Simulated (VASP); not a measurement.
Set up this calculation in VASP 6.6.1, as the native input.

* Task: single point
* Functional: PBE
* Potentials or basis: VASP PAW PBE potentials, release 64 (Zn, H)
* Cutoff: 400 eV
* k mesh: 18 × 18 × 1
* Occupations: gaussian, width 0.1 eV
* Spin: no spin polarisation
* Dipole correction: yes
* Further INCAR settings: ALGO = Normal; EDIFF = 1e-06; NBANDS = 14; NELMDL = -8

The structure of ZnH2 lies in POSCAR:

```
ZnH2
1.0
    3.3406216459      0.0000000000      0.0000000000
   -1.6703108229      2.8930632098      0.0000000000
    0.0000000000      0.0000000000     23.8000000000
Zn H
1 2
Direct
    0.0000000000      0.0000000000      0.2941176471
    0.3333333333      0.6666666667      0.2941176471
    0.6666666667      0.3333333333      0.2941176471
```

The cell was generated, and may not be a known phase.

One way to write it, as run:

INCAR

```
SYSTEM = ZnH2
  ALGO = Normal
  DIPOL = 0.5 0.5 0.294
  EDIFF = 1E-6
  ENCUT = 400
  GGA = PE
  GGA_COMPAT = .False.
  IDIPOL = 3
  ISIF = 2
  ISMEAR = 0
  LASPH = .True.
  LCHARG = .False.
  LDIPOL = .True.
  LREAL = .False.
  LWAVE = .False.
  NBANDS = 14
  NELM = 120
  NELMDL = -8
  PREC = Accurate
  SIGMA = 0.1
```

KPOINTS

```
k-points
0
Gamma
  18 18 1
  0 0 0
```

Potentials or basis: VASP PAW PBE potentials, release 64 (Zn, H).

The run is started by

```sh
$ cat potpaw_PBE.64/Zn/POTCAR potpaw_PBE.64/H/POTCAR > POTCAR
$ mpirun -np 1 vasp_std > vasp.out
```

Results of the run:

The band gap on the k mesh is zero (bands 7 and 8 overlap by 2.06 eV).

It took 110 s on 1 thread of Intel Xeon 8481C, on a shared host, peak memory 0.32 GiB.
